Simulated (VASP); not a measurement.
A run of VASP 6.6.1 is set up as follows.

The input POSCAR:

```
GdO
1.0
    0.0000000000      2.6816192678      2.6816192678
    2.6816192678      0.0000000000      2.6816192678
    2.6816192678      2.6816192678      0.0000000000
Gd O
1 1
Direct
    0.0000000000      0.0000000000      0.0000000000
    0.2500000000      0.2500000000      0.2500000000
```

File INCAR.step1:

```
SYSTEM = GdO
  ALGO = Normal
  EDIFF = 1E-5
  ENCUT = 520
  GGA = PE
  ISIF = 2
  ISMEAR = -1
  ISPIN = 2
  KPAR = 4
  LASPH = .True.
  LCHARG = .False.
  LMAXMIX = 6
  LORBIT = 11
  LREAL = .False.
  LWAVE = .True.
  MAGMOM = 7 0
  NBANDS = 23
  NELM = 150
  PREC = Accurate
  SIGMA = 0.05
```

File INCAR.step2:

```
SYSTEM = GdO
  AEXX = 0.25
  ALGO = Normal
  EDIFF = 1E-6
  ENCUT = 520
  GGA = PE
  ISIF = 2
  ISMEAR = -1
  ISPIN = 2
  ISTART = 1
  KPAR = 4
  LASPH = .True.
  LCHARG = .False.
  LHFCALC = .True.
  LMAXMIX = 6
  LORBIT = 11
  LREAL = .False.
  LWAVE = .False.
  MAGMOM = 7 0
  NBANDS = 23
  NELM = 150
  PREC = Accurate
  PRECFOCK = Normal
  SIGMA = 0.05
```

KPOINTS

```
k-points
0
Gamma
  5 5 5
  0 0 0
```

Potentials or basis: VASP PAW PBE potentials, release 64 (Gd, O).

Command:

```console
$ cat potpaw_PBE.64/Gd/POTCAR potpaw_PBE.64/O/POTCAR > POTCAR
$ cp INCAR.step1 INCAR
$ mpirun -np 4 vasp_std > vasp.out
$ cp INCAR.step2 INCAR
$ mpirun -np 4 vasp_std > vasp.out
```

(1) What does it give for the net moment?

(2) Estimate the band gap on the k mesh.

Answers

(1) 7.98 μB per cell.

(2) zero (filled and empty bands overlap).

Caveat: the k points lie up to 0.41 Å⁻¹ apart; spin-orbit coupling is left out, which moves the levels of the heavy elements; a cell with one magnetic atom can't hold antiferromagnetic order, which such compounds often take.

Cost: the PBE0 single point behind this (2 atoms in its input) needed 12 min of wall time on 4 MPI ranks of AMD EPYC 9R45 (Zen 5). The host was shared with other jobs.
